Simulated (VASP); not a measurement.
Wanted: the native input for a VASP 6.6.1 run.

```yaml
Task: single point
Functional: PBE
Potentials_or_basis: VASP PAW PBE potentials, release 64 (Cu, Zn)
Cutoff: 520 eV
k_mesh: 4 × 4 × 4, shifted
Occupations: gaussian, width 0.1 eV
Spin: no spin polarisation
Dipole_correction: no
Further_INCAR_settings: LREAL = Auto; ALGO = Normal; EDIFF = 1e-07; NBANDS = 102
```

The structure of Zn14Cu (a cell with a defect) lies in POSCAR:

```
Zn14Cu
1.0
    3.9288069991      3.9288069991      3.9288069991
   -3.9288069991      3.9288069991     -3.9288069991
   -3.9288069991     -3.9288069991      3.9288069991
Cu Zn
1 14
Direct
    0.0000000000     -0.0532279901      0.0532279901
    0.2473516770      0.7391864759     -0.0074103920
    0.0000000000      0.5091791224      0.4908208778
    0.2422858899      0.4927173823      0.2449848008
    0.5250443711      0.5123093347      0.0127350364
    0.0000000000      0.2426464319      0.7573535683
    0.2473516770      0.2547620691      0.5081652014
    0.4783047374      0.2394869486      0.2388177888
    0.7577141103      0.2504314924      0.0026989109
    0.2422858899     -0.0026989109      0.7495685079
    0.4749556291     -0.0127350364      0.4876906655
    0.7526483232      0.0074103920      0.2608135244
    0.5216952628      0.7611822115      0.7605130516
    0.7577141103      0.7550151994      0.5072826180
    0.7526483232      0.4918347988      0.7452379312
```

The input as run:

INCAR

```
SYSTEM = Zn14Cu
PREC = Accurate
ENCUT = 520
EDIFF = 1E-7
ISMEAR = 0
SIGMA = 0.1
LREAL = Auto
LASPH = .True.
NELM = 100
ALGO = Normal
ISIF = 2
LWAVE = .False.
LCHARG = .False.
GGA = PE
NBANDS = 102
```

KPOINTS

```
Automatic mesh
0
Gamma
  4 4 4
  0.5 0.5 0.5
```

Potentials or basis: VASP PAW PBE potentials, release 64 (Cu, Zn).

Command:

```bash
$ cat potpaw_PBE.64/Cu/POTCAR potpaw_PBE.64/Zn/POTCAR > POTCAR
$ mpirun -np 1 vasp_std > vasp.out
```

Results of the run:

* Pressure: -2.9 GPa
* Largest force: 0.419 eV/Å
* Band gap on the k mesh: zero (an odd number of electrons rules out a gap without spin polarisation)

Run time: 11 min on 1 thread of AMD EPYC 9R45 (Zen 5), on a shared host, peak memory 0.49 GiB.
